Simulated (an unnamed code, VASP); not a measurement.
## Two plane-wave programs on Ta2N

File INCAR:

```
SYSTEM = Ta2N
  PREC = Accurate
  ENCUT = 520
  EDIFF = 1E-7
  ISMEAR = 0
  SIGMA = 0.1
  LREAL = .FALSE.
  LASPH = .TRUE.
  NELM = 60
  ALGO = Normal
  ISIF = 2
  LWAVE = .FALSE.
  LCHARG = .TRUE.
  GGA = PS
  LELF = .TRUE.
  LVHAR = .TRUE.
  NBANDS = 50
```

The input KPOINTS:

```
regular mesh
0
G
  6 6 4
  0 0 0
```

The input POSCAR:

```
Ta2N
1.0
    5.2965720500      0.0000000000      0.0000000000
   -2.6482860300      4.5869659500      0.0000000000
    0.0000000000      0.0000000000      4.9391825700
Ta N
6 3
Direct
    0.6663616800      0.6663616800      0.7536182600
    0.0000000000      0.3336383200      0.7536182600
    0.3336383200      0.0000000000      0.7536182600
    0.3336383200      0.3336383200      0.2463817400
    0.0000000000      0.6663616800      0.2463817400
    0.6663616800      0.0000000000      0.2463817400
    0.6666666700      0.3333333300      0.5000000000
    0.3333333300      0.6666666700      0.5000000000
    0.0000000000      0.0000000000      0.0000000000
```

Input for the unnamed code:

```yaml
crystal:
  lattice:
    - [5.29657205, 0.0, 0.0]
    - [-2.64828603, 4.58696595, 0.0]
    - [0.0, 0.0, 4.93918257]
  atoms:
    - { symbol: Ta, position: [0.66636168, 0.66636168, 0.75361826] }
    - { symbol: Ta, position: [0.0, 0.33363832, 0.75361826] }
    - { symbol: Ta, position: [0.33363832, 0.0, 0.75361826] }
    - { symbol: Ta, position: [0.33363832, 0.33363832, 0.24638174] }
    - { symbol: Ta, position: [0.0, 0.66636168, 0.24638174] }
    - { symbol: Ta, position: [0.66636168, 0.0, 0.24638174] }
    - { symbol: "N", position: [0.66666667, 0.33333333, 0.5] }
    - { symbol: "N", position: [0.33333333, 0.66666667, 0.5] }
    - { symbol: "N", position: [0.0, 0.0, 0.0] }
basis:
  ecutwfc: 420
kpoints:
  mp_grid: { grid: [6, 6, 4] }
hamiltonian:
  xc: pbesol
  pseudopotentials: { kind: paw, paw: { folder: soft_1 } }
scf:
  occupations: { method: gaussian, width: 0.1 }
output:
  forces: true
  stress: true
  eigenvalues: true
```

Alike in both runs: task single point; functional PBEsol; k mesh 6 × 6 × 4; occupations gaussian, width 0.1 eV; no spin polarisation.

|  | VASP | unnamed code |
| --- | --- | --- |
| version | VASP 6.6.1 | unnamed code |
| potentials or method | VASP PAW PBE potentials, release 64 (Ta_pv, N) | scalar-relativistic, plane waves, PAW |
| plane-wave cutoff (eV) | 520 | 420 |
| valence electrons in the cell | 81 | 93 |

```tsv
	VASP	unnamed code	unnamed code less VASP
gap on the k mesh at the Fermi level (eV)	none	none	-
pressure (GPa)	-4.8	-5.4	-0.56
traceless stress, the component that is largest in VASP (GPa)	-0.29	-0.27	+0.026
rms of the force components (eV/Å)	0.045	0.053	+0.0082
```

VASP's potentials were made for PBE, not for PBEsol, and the unnamed code warns of the same on its side. Atom by atom the forces differ by 0.008 eV/Å (rms over components). A gap of «none» marks a metal or a gap that the smearing closes. VASP's potentials hold 81 valence electrons a cell and the unnamed code's 93, so a difference there can come from the potentials and not from the codes.

Spin-orbit coupling is off throughout.

Run times:

|  | unnamed code | VASP |
| --- | --- | --- |
| wall time | 1.1 s | not given |
| run on | 8 threads | 1 core |
| processor | Intel Xeon 6975P-C (Granite Rapids) | Intel Xeon Platinum 8259CL (Skylake/Cascade Lake) |
| launch command | `dft run input.yaml --threads 8 --pin off --max-ram 24576MiB --backend cpu --events-out ev --progress --plain --runs-dir out` | `mpirun -np 1 vasp_std > vasp.out` |

Each run was timed once on a host shared with other jobs, which can slow it. A time includes anything else that the run computed. The unnamed code was a development build.
